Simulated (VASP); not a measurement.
Set up this calculation in VASP 6.6.1, as the native input.

```
Task                   : single point
Functional             : PBE
Potentials or basis    : VASP PAW PBE potentials, release 64 (Be, Zn, Te)
Cutoff                 : 520 eV
k mesh                 : 10 × 10 × 10
Occupations            : gaussian, width 0.02 eV
Spin                   : no spin polarisation
Dipole correction      : no
Further INCAR settings : ALGO = Normal; EDIFF = 1e-07; NBANDS = 26
```

The structure of Be2ZnTe3 lies in POSCAR:

```
Be2ZnTe3
1.0
   -2.0560109000      2.0560109000      8.8163977000
    2.0560109000     -2.0560109000      8.8163977000
    2.0560109000      2.0560109000     -8.8163977000
Be Zn Te
2 1 3
Direct
    0.6712000000      0.6712000000      0.0000000000
    0.3288000000      0.3288000000      0.0000000000
    0.0000000000      0.0000000000      0.0000000000
    0.5935640000      0.0935640000      0.5000000000
    0.2500000000      0.7500000000      0.5000000000
    0.9064360000      0.4064360000      0.5000000000
```

These files were run (other wordings do the same):

INCAR

```
  ALGO = Normal
  EDIFF = 1E-7
  ENCUT = 520
  GGA = PE
  ISIF = 2
  ISMEAR = 0
  LASPH = True
  LCHARG = True
  LELF = True
  LREAL = False
  LVHAR = True
  LWAVE = False
  NBANDS = 26
  NELM = 100
  PREC = Accurate
  SIGMA = 0.02
```

KPOINTS

```
k-points
0
Gamma
  10 10 10
```

Potentials or basis: VASP PAW PBE potentials, release 64 (Be, Zn, Te).

Launch:

```sh
$ cat potpaw_PBE.64/Be/POTCAR potpaw_PBE.64/Zn/POTCAR potpaw_PBE.64/Te/POTCAR > POTCAR
$ mpirun -np 1 vasp_std > vasp.out
```

It gave:

```
Pressure               : 0.1 GPa
Largest force          : 0.009 eV/Å
Band gap on the k mesh : 1.98 eV
```

Caveat: spin-orbit coupling is left out, which moves the levels of the heavy elements.

Wall time 32 min on 1 thread of Intel Xeon 8259CL, with other jobs on the host, peak memory 0.91 GiB.
